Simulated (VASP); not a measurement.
Write the native input for VASP 6.6.1 that does the following.

* Task: single point
* Functional: PBE
* Potentials or basis: VASP PAW PBE potentials, release 64 (K_sv, F, Rh_pv, Cl)
* Cutoff: 520 eV
* k mesh: 4 × 4 × 4
* Occupations: gaussian, width 0.1431 eV
* Spin: no spin polarisation
* Dipole correction: no
* Further INCAR settings: ALGO = Normal; EDIFF = 1e-06; NBANDS = 51

The structure of KRhCl2F6 lies in POSCAR:

```
KRhCl2F6
1.0
    0.0000000000      4.1163360000      4.1163360000
    4.1163360000      0.0000000000      4.1163360000
    4.1163360000      4.1163360000      0.0000000000
K F Rh Cl
1 6 1 2
Direct
    0.5000000000      0.5000000000      0.5000000000
    0.7760000000      0.2240000000      0.2240000000
    0.2240000000      0.7760000000      0.2240000000
    0.2240000000      0.7760000000      0.7760000000
    0.7760000000      0.2240000000      0.7760000000
    0.2240000000      0.2240000000      0.7760000000
    0.7760000000      0.7760000000      0.2240000000
    0.0000000000      0.0000000000      0.0000000000
    0.2500000000      0.2500000000      0.2500000000
    0.7500000000      0.7500000000      0.7500000000
```

One way to write it, as run:

INCAR

```
PREC     = Accurate       # precision mode
ENCUT    = 520            # plane-wave cutoff, eV
EDIFF    = 1E-6           # SCF threshold, eV
ISMEAR   = 0              # smearing method
SIGMA    = 0.1431         # smearing width, eV
LREAL    = F              # projectors in reciprocal space
LASPH    = T              # aspherical terms in the spheres
NELM     = 60             # most SCF steps
ALGO     = Normal         # electronic algorithm
ISIF     = 2              # what is computed and relaxed
LWAVE    = F              # write WAVECAR
LCHARG   = F              # write CHGCAR
GGA      = PE             # functional
NBANDS   = 51             # bands
```

KPOINTS

```
regular mesh
0
Gamma
  4 4 4
```

Potentials or basis: VASP PAW PBE potentials, release 64 (K_sv, F, Rh_pv, Cl).

Launch:

```sh
$ cat potpaw_PBE.64/K_sv/POTCAR potpaw_PBE.64/F/POTCAR potpaw_PBE.64/Rh_pv/POTCAR potpaw_PBE.64/Cl/POTCAR > POTCAR
$ mpirun -np 1 vasp_std > vasp.out
```

Results of the run:

```json
{"Pressure": "15.9 GPa", "Largest force": "0.328 eV/Å", "Band gap on the k mesh": "zero (bands 40 and 41 overlap by 0.63 eV)"}
```

Caveat: the cell stands under pressure.

It took 96 s on 1 thread of Intel(R) Xeon(R) Platinum 8488C (Sapphire Rapids), with other jobs on the host, peak memory 0.34 GiB.
